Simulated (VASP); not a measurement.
A run of VASP 6.6.1:

File INCAR:

```
PREC = Accurate ; ENCUT = 520
EDIFF = 1E-7 ; ISMEAR = 0
SIGMA = 0.1 ; LREAL = F
LASPH = T ; NELM = 100
ALGO = Normal ; ISIF = 2
LWAVE = F ; LCHARG = T
LELF = T ; LVHAR = T
NBANDS = 37
```

Contents of KPOINTS:

```
Automatic mesh
0
Gamma
  16 16 16
```

POSCAR

```
Ti4Pd
1.0
   -1.5227695248      1.5227695248      8.2963151517
    1.5227695248     -1.5227695248      8.2963151517
    1.5227695248      1.5227695248     -8.2963151517
Ti Pd
4 1
Direct
    0.4035170383      0.4035170383      0.0000000000
    0.8029505067      0.8029505067      0.0000000000
    0.1970494933      0.1970494933      0.0000000000
    0.5964829617      0.5964829617      0.0000000000
    0.0000000000      0.0000000000      0.0000000000
```

Potentials or basis: VASP PAW LDA potentials, release 64 (Ti_sv, Pd).

Run with:

```bash
$ cat potpaw_LDA.64/Ti_sv/POTCAR potpaw_LDA.64/Pd/POTCAR > POTCAR
$ mpirun -np 1 vasp_std > vasp.out
```

Hardware: 1 thread of Intel(R) Xeon(R) 6975P-C (Granite Rapids), on a shared host.

Question: Estimate the wall time of this run.

Answer: It took 48 min on 1 thread of Intel(R) Xeon(R) 6975P-C (Granite Rapids), on a shared host, peak memory 1 GiB. Counts: scf iterations 17, k points 349.
